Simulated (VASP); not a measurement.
A run of VASP 6.6.1:

File POSCAR:

```
InP
1.0
   -0.0306926876      2.9526328236      2.9526328236
    2.9526328236     -0.0306926876      2.9526328236
    2.9526328236      2.9526328236     -0.0306926876
In P
1 1
Direct
   -0.0008353263     -0.0008353263     -0.0008353263
    0.2508353263      0.2508353263      0.2508353263
```

INCAR.step1

```
SYSTEM = InP
PREC     = Accurate       ! precision mode
ENCUT    = 520            ! plane-wave cutoff, eV
ISMEAR   = 0              ! smearing method
SIGMA    = 0.01           ! smearing width, eV
LREAL    = .False.        ! projectors in reciprocal space
LASPH    = .True.         ! aspherical terms in the spheres
NELM     = 100            ! most SCF steps
NBANDS   = 16             ! bands
GGA      = PE             ! functional
ALGO     = Normal         ! electronic algorithm
EDIFF    = 1E-4           ! SCF threshold, eV
LWAVE    = .True.         ! write WAVECAR
LCHARG   = .False.        ! write CHGCAR
```

Contents of INCAR.step2:

```
SYSTEM = InP
PREC     = Accurate       ! precision mode
ENCUT    = 520            ! plane-wave cutoff, eV
EDIFF    = 1E-6           ! SCF threshold, eV
ISMEAR   = 0              ! smearing method
SIGMA    = 0.01           ! smearing width, eV
LREAL    = .False.        ! projectors in reciprocal space
LASPH    = .True.         ! aspherical terms in the spheres
NELM     = 100            ! most SCF steps
ALGO     = Normal         ! electronic algorithm
ISIF     = 2              ! what is computed and relaxed
LWAVE    = .False.        ! write WAVECAR
LCHARG   = .True.         ! write CHGCAR
METAGGA  = R2SCAN         ! meta-GGA
LMIXTAU  = .True.       
LELF     = .True.         ! ELF
LVHAR    = .True.       
NBANDS   = 16             ! bands
ISTART   = 1
```

The input KPOINTS:

```
Automatic mesh
0
Gamma
  8 8 8
  0 0 0
```

Potentials or basis: VASP PAW PBE potentials, release 64 (In_d, P).

Launch:

```sh
$ cat potpaw_PBE.64/In_d/POTCAR potpaw_PBE.64/P/POTCAR > POTCAR
$ cp INCAR.step1 INCAR
$ mpirun -np 1 vasp_std > vasp.out
$ cp INCAR.step2 INCAR
$ mpirun -np 1 vasp_std > vasp.out
```

Hardware: 1 thread of Intel Xeon 8259CL, with other jobs on the host.

Problem. How long does it take, and how much memory?

Solution. Wall time 2.9 min on 1 thread of Intel Xeon 8259CL, with other jobs on the host, peak memory 0.22 GiB. Counts: k points 65.
